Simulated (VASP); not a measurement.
# NaF (Fm-3m) in VASP: further runs

Runs on NaF. Level: PBEsol. Tasks: single point.

All numbers are computed with VASP 6.6.1; they aren't measurements. Logs are shortened: lines on timing, memory, paths and dates and some standing lists are left out, and cuts for length are marked.

### 1 The cell of the first run

Symmetry: Fm-3m, No. 225, cubic system. The conventional cell has a = 4.652 Å, b = 4.652 Å, c = 4.652 Å, α = 90.00°, β = 90.00°, γ = 90.00°. Within 3.1 Å of Na (site symmetry m-3m) lie 6 F at 2.33 Å. Within 3.1 Å of F (site symmetry m-3m) lie 6 Na at 2.33 Å.

### 2 Single point, PBEsol (12.58 Å³/atom)

INCAR reads:

```
PREC = Accurate
ENCUT = 600
EDIFF = 1E-6
ISMEAR = 0
SIGMA = 0.05
LREAL = False
LASPH = True
NELM = 120
ALGO = Normal
ISIF = 2
LWAVE = False
LCHARG = False
GGA = PS
NBANDS = 14
GGA_COMPAT = False
```

KPOINTS reads:

```
regular mesh
0
Gamma
  12 12 12
```

POSCAR reads:

```
NaF
1.0
    0.0000000000      2.3259079943      2.3259079943
    2.3259079943      0.0000000000      2.3259079943
    2.3259079943      2.3259079943      0.0000000000
Na F
1 1
Direct
    0.0000000000      0.0000000000      0.0000000000
    0.5000000000      0.5000000000      0.5000000000
```

Potentials or basis: VASP PAW PBE potentials, release 64 (Na_pv, F).

Run with:

```console
$ cat potpaw_PBE.64/Na_pv/POTCAR potpaw_PBE.64/F/POTCAR > POTCAR
$ mpirun -np 1 vasp_std > vasp.out
```

OUTCAR:

```text
PREC = Accurate
   ENCUT = 600
   EDIFF = 1E-6
   ISMEAR = 0
   LREAL = False
   LASPH = True
   NELM = 120
   ISIF = 2
   GGA = PS

 ion  position               nearest neighbor table
   1  0.000  0.000  0.000-   2 2.33   2 2.33   2 2.33   2 2.33   2 2.33   2 2.33
   2  0.500  0.500  0.500-   1 2.33   1 2.33   1 2.33   1 2.33   1 2.33   1 2.33

  LATTYP: Found a face centered cubic cell.
 ALAT       =     4.6518159886

  Lattice vectors:

 A1 = (   0.0000000000,   2.3259079943,   2.3259079943)
 A2 = (   2.3259079943,   0.0000000000,   2.3259079943)
 A3 = (   2.3259079943,   2.3259079943,   0.0000000000)

Analysis of symmetry for initial positions (statically):
=====================================================================
 Subroutine PRICEL returns:
 Original cell was already a primitive cell.

 Routine SETGRP: Setting up the symmetry group for a
 face centered cubic supercell.

 Subroutine GETGRP returns: Found 48 space group operations
 (whereof 48 operations were pure point group operations)
 out of a pool of 48 trial point group operations.

The static configuration has the point symmetry O_h .

Analysis of symmetry for dynamics (positions and initial velocities):
=====================================================================
 Subroutine PRICEL returns:
 Original cell was already a primitive cell.

 Routine SETGRP: Setting up the symmetry group for a
 face centered cubic supercell.

 Subroutine GETGRP returns: Found 48 space group operations
 (whereof 48 operations were pure point group operations)
 out of a pool of 48 trial point group operations.

The dynamic configuration has the point symmetry O_h .

 Subroutine INISYM returns: Found 48 space group operations
 (whereof 48 operations are pure point group operations),
 and found     1 'primitive' translations

----------------------------------------------------------------------------------------

                                     Primitive cell

  volume of cell :      25.1656

  direct lattice vectors                    reciprocal lattice vectors
     0.000000000  2.325907994  2.325907994    -0.214969810  0.214969810  0.214969810
     2.325907994  0.000000000  2.325907994     0.214969810 -0.214969810  0.214969810
     2.325907994  2.325907994  0.000000000     0.214969810  0.214969810 -0.214969810

  length of vectors
     3.289330630  3.289330630  3.289330630     0.372338633  0.372338633  0.372338633

  position of ions in fractional coordinates (direct lattice)
     0.000000000  0.000000000  0.000000000
     0.500000000  0.500000000  0.500000000

  ion indices of the primitive-cell ions
   primitive index   ion index
                 1           1
                 2           2

----------------------------------------------------------------------------------------

 KPOINTS: regular mesh

Automatic generation of k-mesh.
 Grid dimensions read from file:
 generate k-points for:   12   12   12

 Generating k-lattice:

  Cartesian coordinates                     Fractional coordinates (reciprocal lattice)
    -0.017914151  0.017914151  0.017914151     0.083333333  0.000000000  0.000000000
     0.017914151 -0.017914151  0.017914151     0.000000000  0.083333333  0.000000000
     0.017914151  0.017914151 -0.017914151     0.000000000  0.000000000  0.083333333

  Length of vectors
     0.031028219  0.031028219  0.031028219

  Shift w.r.t. Gamma in fractional coordinates (k-lattice)
     0.000000000  0.000000000  0.000000000

 Subroutine IBZKPT returns following result:
 ===========================================

 Found     72 irreducible k-points:

 Following reciprocal coordinates:
            Coordinates               Weight
  0.000000  0.000000  0.000000      1.000000
  0.083333  0.000000  0.000000      8.000000
  0.166667  0.000000  0.000000      8.000000
  0.250000  0.000000  0.000000      8.000000
  0.333333  0.000000  0.000000      8.000000
  0.416667  0.000000  0.000000      8.000000
[... 16 lines left out ...]
  0.500000  0.166667  0.000000     24.000000
 -0.416667  0.166667  0.000000     24.000000
 [... further k-points ...]
   k-points           NKPTS =     72   k-points in BZ     NKDIM =     72   number of bands    NBANDS=     14
   number of dos      NEDOS =    301   number of ions     NIONS =      2
   total plane-waves  NPLWV =  21952
   dimension x,y,z NGX =    28 NGY =   28 NGZ =   28
   dimension x,y,z NGXF=    56 NGYF=   56 NGZF=   56
   ions per type =               1   1
   NGX,Y,Z   is equivalent  to a cutoff of  14.15, 14.15, 14.15 a.u.
   NGXF,Y,Z  is equivalent  to a cutoff of  28.30, 28.30, 28.30 a.u.
 SYSTEM =  unknown system
   PREC   = accura    normal or accurate (medium, high low for compatibility)
   ISTART =      0    job   : 0-new  1-cont  2-samecut
   ICHARG =      2    charge: 1-file 2-atom 10-const
   ISPIN  =      1    spin polarized calculation?
   LNONCOLLINEAR =      F non collinear calculations
   LSORBIT =      F    spin-orbit coupling
   LASPH  =      T    aspherical Exc in radial PAW
   ENCUT  =  600.0 eV  44.10 Ry    6.64 a.u.   6.57  6.57  6.57*2*pi/ulx,y,z
   NELM   =    120;   NELMIN=  2; NELMDL= -5     # of ELM steps
   EDIFF  = 0.1E-05   stopping-criterion for ELM
   LREAL  =      F    real-space projection
   EDIFFG = 0.1E-04   stopping-criterion for IOM
   NSW    =      0    number of steps for IOM
   IBRION =     -1    ionic relax: 0-MD 1-quasi-New 2-CG
   NFREE  =      0    steps in history (QN), initial steepest desc. (CG)
   ISIF   =      2    stress and relaxation
   ISYM   =      2    0-nonsym 1-usesym 2-fastsym
   POTIM  = 0.5000    time-step for ionic-motion
   TEBEG  =    0.0;   TEEND  =   0.0 temperature during run
   PSTRESS=    0.0 pullay stress
   NELECT =      14.0000    total number of electrons
   NUPDOWN=      -1.0000    fix difference up-down
   EMIN   =  10.00;   EMAX   =-10.00  energy-range for DOS
   EFERMI =   0.00;   METHOD = LEGACY
   ISMEAR =     0;   SIGMA  =   0.05  broadening in eV -4-tet -1-fermi 0-gaus
   EFERMI_NEDOS =   21; number of points for ismear=-14 and -15
   IALGO  =     38    algorithm
   IMIX   =      4    mixing-type and parameters
     AMIX     =   0.40;   BMIX     =  1.00
     AMIX_MAG =   1.60;   BMIX_MAG =  1.00
  volume/ion in A,a.u.               =      12.58        84.91
  Fermi-wavevector in a.u.,A,eV,Ry     =   1.346423  2.544371 24.665402  1.812856
  Thomas-Fermi vector in A             =   2.474256
   LORBIT       =      0    0 simple, 1 ext, 2 COOP (PROOUT), +10 PAW based schemes
   GGA     = PS    functional components
   LHFCALC =     F    Hartree Fock is set to
   AEXX    =    0.0000 exact exchange contribution
   IVDW    =     0    specifies the selected vdW correction
   LEPSILON=     F    determine dielectric tensor
   LRPA    =     F    only Hartree local field effects (RPA)
 non-spin polarized calculation
 Gauss-broadening in eV      SIGMA  =   0.05
  energy-cutoff  :      600.00
  volume of cell :       25.17
 maximum number of plane-waves:       869
 NGX is ok and might be reduce to    28

 number of electron      14.0000006 magnetization

 Free energy of the ion-electron system (eV)
  ---------------------------------------------------
  ext. energy  EPLUGINS =         0.00000000
  ---------------------------------------------------
  free energy    TOTEN  =        -8.77030627 eV

  energy without entropy =       -8.77030627  energy(sigma->0) =       -8.77030627

 E-fermi :  -2.0012     XC(G=0):  -9.2764

 val. band max:       -2.2272847984   @ k =   0.0000   0.0000   0.0000
 cond. band min:       3.8755600748   @ k =   0.0000   0.0000   0.0000
 fundamental gap:      6.1028448732
 Fermi energy:        -2.0011649669

 k-point     1 :       0.0000    0.0000    0.0000
  band No.  band energies     occupation
      1     -21.2654      2.00000
      2     -21.0296      2.00000
      3     -21.0296      2.00000
      4     -21.0296      2.00000
      5      -2.2273      2.00000
      6      -2.2273      2.00000
      7      -2.2273      2.00000
      8       3.8756      0.00000
      9      16.5372      0.00000
     10      16.5372      0.00000
     11      16.5372      0.00000
     12      19.1972      0.00000
     13      21.5712      0.00000
     14      21.5712      0.00000

 k-point     2 :       0.0833    0.0000    0.0000
  band No.  band energies     occupation
      1     -21.3788      2.00000
      2     -21.0304      2.00000
      3     -21.0304      2.00000
      4     -20.9070      2.00000
      5      -2.3685      2.00000
      6      -2.2446      2.00000
      7      -2.2446      2.00000
      8       4.1276      0.00000
      9      15.5241      0.00000
     10      16.6447      0.00000
     11      16.6447      0.00000
     12      20.3297      0.00000
     13      21.2603      0.00000
     14      21.2603      0.00000

 k-point     3 :       0.1667    0.0000    0.0000
  band No.  band energies     occupation
      1     -21.5429      2.00000
      2     -21.0327      2.00000
      3     -21.0327      2.00000
      4     -20.7175      2.00000
      5      -2.7165      2.00000
      6      -2.2915      2.00000
      7      -2.2915      2.00000
      8       4.8016      0.00000
      9      14.0196      0.00000
     10      16.9310      0.00000
     11      16.9310      0.00000
     12      20.7086      0.00000
     13      20.7086      0.00000
     14      21.6612      0.00000
[... 324 lines left out ...]
 k-point    23 :       0.5000    0.1667    0.0000
  band No.  band energies     occupation
      1     -21.7711      2.00000
      2     -21.0663      2.00000
      3     -21.0518      2.00000
      4     -20.3761      2.00000
      5      -3.6238      2.00000
      6      -2.6719      2.00000
      7      -2.5182      2.00000
      8       8.6387      0.00000
      9      10.3996      0.00000
     10      15.4927      0.00000
     11      17.4205      0.00000
     12      18.4374      0.00000
     13      21.7146      0.00000
     14      24.1227      0.00000

 k-point    24 :      -0.4167    0.1667    0.0000
  band No.  band energies     occupation
      1     -21.7853      2.00000
      2     -21.0726      2.00000
      3     -21.0476      2.00000
      4     -20.3555      2.00000
      5      -3.6386      2.00000
      6      -2.7076      2.00000
      7      -2.5108      2.00000
      8       8.8326      0.00000
      9      10.2545      0.00000
     10      15.2980      0.00000
     11      17.6298      0.00000
     12      18.8889      0.00000
     13      21.0613      0.00000
     14      23.9005      0.00000

 [... further k-points ...]
[... 5 lines left out ...]
  --------------------------------------------------------------------------------------
  -------------------------------------------------------------------------------------
  Total       -0.1352295     -0.1352295     -0.1352295      0.0000000      0.0000000     -0.0000000
  in kB       -8.6094300     -8.6094300     -8.6094300      0.0000000      0.0000000     -0.0000000
  external PRESSURE =      -8.6094300 kB  Pullay stress =       0.0000000 kB

 VOLUME and BASIS-vectors are now :
 -----------------------------------------------------------------------------
  energy-cutoff  :      600.00
  volume of cell :       25.17
      direct lattice vectors                 reciprocal lattice vectors
     0.000000000  2.325907994  2.325907994    -0.214969810  0.214969810  0.214969810
     2.325907994  0.000000000  2.325907994     0.214969810 -0.214969810  0.214969810
     2.325907994  2.325907994  0.000000000     0.214969810  0.214969810 -0.214969810

 POSITION                                       TOTAL-FORCE (eV/Angst)
 -----------------------------------------------------------------------------------
      0.00000      0.00000      0.00000         0.000000      0.000000      0.000000
      2.32591      2.32591      2.32591        -0.000000     -0.000000     -0.000000
 -----------------------------------------------------------------------------------
    total drift:                                0.000000      0.000000      0.000000

  FREE ENERGIE OF THE ION-ELECTRON SYSTEM (eV)
  ---------------------------------------------------
  free  energy   TOTEN  =        -8.7703062699 eV

  energy  without entropy=       -8.7703062699  energy(sigma->0) =       -8.77030627
```

Run time: 28 s. Hardware: 1 thread of Intel Xeon 8481C, shared host; peak memory 0.16 GiB.

What came out:

| Property | Result |
| --- | --- |
| Free energy | -8.7703 eV |
| Pressure | -0.9 GPa |
| Band gap on the k mesh | 6.10 eV |

Levels at points of the mesh, in eV from the valence-band top:
```
           k point  band 5  band 6  band 7  band 8  band 9  band 10
(0.00, 0.00, 0.00)    0.00    0.00    0.00    6.10   18.76    18.76
(0.50, 0.00, 0.00)   -1.59   -0.25   -0.25   10.54   12.24    19.86
(0.50, 0.50, 0.00)   -1.28   -0.40   -0.40   12.88   13.06    13.42
```

Caveat: the PAW data sets were made with another functional, which shifts forces and pressure a little. A k mesh can miss the band edges.

### 3 Single point, PBEsol (12.40 Å³/atom)

This run uses another cell than the first one, of 12.40 Å³/atom.

INCAR reads:

```
  PREC = Accurate
  ENCUT = 600
  EDIFF = 1E-6
  ISMEAR = 0
  SIGMA = 0.05
  LREAL = F
  LASPH = T
  NELM = 120
  ALGO = Normal
  ISIF = 2
  LWAVE = F
  LCHARG = F
  GGA = PS
  NBANDS = 14
  GGA_COMPAT = F
```

KPOINTS reads:

```
Automatic mesh
0
Gamma
  12 12 12
```

POSCAR reads:

```
NaF
1.0
    0.0000000000      2.3145273637      2.3145273637
    2.3145273637      0.0000000000      2.3145273637
    2.3145273637      2.3145273637      0.0000000000
Na F
1 1
Direct
    0.0000000000      0.0000000000      0.0000000000
    0.5000000000      0.5000000000      0.5000000000
```

Potentials or basis: VASP PAW PBE potentials, release 64 (Na_pv, F).

Run with:

```console
$ cat potpaw_PBE.64/Na_pv/POTCAR potpaw_PBE.64/F/POTCAR > POTCAR
$ mpirun -np 1 vasp_std > vasp.out
```

OUTCAR:

```text
PREC = Accurate
   ENCUT = 600
   EDIFF = 1E-6
   ISMEAR = 0
   LREAL = F
   LASPH = T
   NELM = 120
   ISIF = 2
   GGA = PS

 ion  position               nearest neighbor table
   1  0.000  0.000  0.000-   2 2.31   2 2.31   2 2.31   2 2.31   2 2.31   2 2.31
   2  0.500  0.500  0.500-   1 2.31   1 2.31   1 2.31   1 2.31   1 2.31   1 2.31

  LATTYP: Found a face centered cubic cell.
 ALAT       =     4.6290547274

  Lattice vectors:

 A1 = (   0.0000000000,   2.3145273637,   2.3145273637)
 A2 = (   2.3145273637,   0.0000000000,   2.3145273637)
 A3 = (   2.3145273637,   2.3145273637,   0.0000000000)

Analysis of symmetry for initial positions (statically):
=====================================================================
 Subroutine PRICEL returns:
 Original cell was already a primitive cell.

 Routine SETGRP: Setting up the symmetry group for a
 face centered cubic supercell.

 Subroutine GETGRP returns: Found 48 space group operations
 (whereof 48 operations were pure point group operations)
 out of a pool of 48 trial point group operations.

The static configuration has the point symmetry O_h .

Analysis of symmetry for dynamics (positions and initial velocities):
[... 168 lines left out ...]
  band No.  band energies     occupation
      1     -21.2281      2.00000
      2     -20.9233      2.00000
      3     -20.9233      2.00000
      4     -20.9233      2.00000
      5      -2.1652      2.00000
      6      -2.1652      2.00000
      7      -2.1652      2.00000
      8       4.0136      0.00000
      9      16.7022      0.00000
     10      16.7022      0.00000
     11      16.7022      0.00000
     12      19.3922      0.00000
     13      21.7833      0.00000
     14      21.7833      0.00000
[... 377 lines left out ...]
      1     -21.7334      2.00000
      2     -20.9685      2.00000
      3     -20.9421      2.00000
      4     -20.2577      2.00000
      5      -3.6049      2.00000
      6      -2.6563      2.00000
      7      -2.4564      2.00000
      8       8.9890      0.00000
      9      10.4324      0.00000
     10      15.5146      0.00000
     11      17.8608      0.00000
     12      19.1182      0.00000
     13      21.2882      0.00000
     14      24.1903      0.00000

 [... further k-points ...]
[... 5 lines left out ...]
  --------------------------------------------------------------------------------------
  -------------------------------------------------------------------------------------
  Total       -0.0245838     -0.0245838     -0.0245838      0.0000000      0.0000000     -0.0000000
  in kB       -1.5883383     -1.5883383     -1.5883383      0.0000000      0.0000000     -0.0000000
  external PRESSURE =      -1.5883383 kB  Pullay stress =       0.0000000 kB

 VOLUME and BASIS-vectors are now :
 -----------------------------------------------------------------------------
  energy-cutoff  :      600.00
  volume of cell :       24.80
      direct lattice vectors                 reciprocal lattice vectors
     0.000000000  2.314527364  2.314527364    -0.216026826  0.216026826  0.216026826
     2.314527364  0.000000000  2.314527364     0.216026826 -0.216026826  0.216026826
     2.314527364  2.314527364  0.000000000     0.216026826  0.216026826 -0.216026826

 POSITION                                       TOTAL-FORCE (eV/Angst)
 -----------------------------------------------------------------------------------
      0.00000      0.00000      0.00000        -0.000000     -0.000000     -0.000000
      2.31453      2.31453      2.31453         0.000000      0.000000      0.000000
 -----------------------------------------------------------------------------------
    total drift:                                0.000000      0.000000      0.000000

  FREE ENERGIE OF THE ION-ELECTRON SYSTEM (eV)
  ---------------------------------------------------
  free  energy   TOTEN  =        -8.7705622867 eV

  energy  without entropy=       -8.7705622867  energy(sigma->0) =       -8.77056229
```

stdout:

```text
POSCAR found type information on POSCAR NaF
 POSCAR found :  2 types and       2 ions
 scaLAPACK will be used
 -----------------------------------------------------------------------------
|                                                                             |
|                                                                             |
|     You enforced a specific xc type in the INCAR file but a different       |
|     I HOPE YOU KNOW WHAT YOU ARE DOING!                                     |
|                                                                             |
 -----------------------------------------------------------------------------

 LDA part: xc-table for (Slater+PW92), standard interpolation
 POSCAR, INCAR and KPOINTS ok, starting setup
 FFT: planning ... GRIDC
 FFT: planning ... GRID_SOFT
 FFT: planning ... GRID
 WAVECAR not read
 entering main loop
```

Run time: 44 s. Hardware: 1 thread of Intel Xeon 8481C, shared host; peak memory 0.16 GiB.

Results:

| Property | Result |
| --- | --- |
| Free energy | -8.7706 eV |
| Pressure | -0.2 GPa |
| Band gap on the k mesh | 6.18 eV |

Caveat: the PAW data sets were made with another functional, which shifts forces and pressure a little.
